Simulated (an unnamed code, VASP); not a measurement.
# MoS2: VASP beside the unnamed code

```
CELL_PARAMETERS angstrom
3.15404 0.00000 0.00000
-1.57702 2.73147 0.00000
0.00000 0.00000 23.76983
ATOMIC_POSITIONS crystal
Mo 0.00000 0.00000 0.25526
Mo 0.00000 0.16667 0.54659
S 0.33333 0.66667 0.32120
S 0.33333 0.66667 0.18932
S 0.33333 0.83333 0.61253
S 0.33333 0.83333 0.48065
```

Alike in both runs: task single point; functional PBE; dispersion D3(BJ); k mesh 9 × 9 × 1; occupations gaussian, width 0.05 eV; no spin polarisation.

|  | VASP | unnamed code |
| --- | --- | --- |
| version | VASP 6.6.1 | unnamed code |
| potentials or method | VASP PAW PBE potentials, release 64 (Mo_sv, S), cutoff 400 eV | scalar-relativistic, plane waves, PAW |
| valence electrons in the cell | 52 | 52 |

```csv
,VASP,unnamed code,unnamed code less VASP
gap on the k mesh at the Fermi level (eV),1.65,1.64,-0.013
least direct gap on the mesh (eV),1.77,1.77,-0.004
rms of the force components (eV/Å),0.015,0.017,+0.0017
```

Cost of the runs:

- unnamed code: 33 s of wall time on 2 threads of an Arm Neoverse N1, started by `dft run input.yaml --threads 2 --pin off --max-ram 6144MiB --backend cpu --events-out ev --progress --plain --runs-dir out`.

Each run was timed once on a host shared with other jobs, which can slow it. A time includes anything else that the run computed. The unnamed code was a development build.
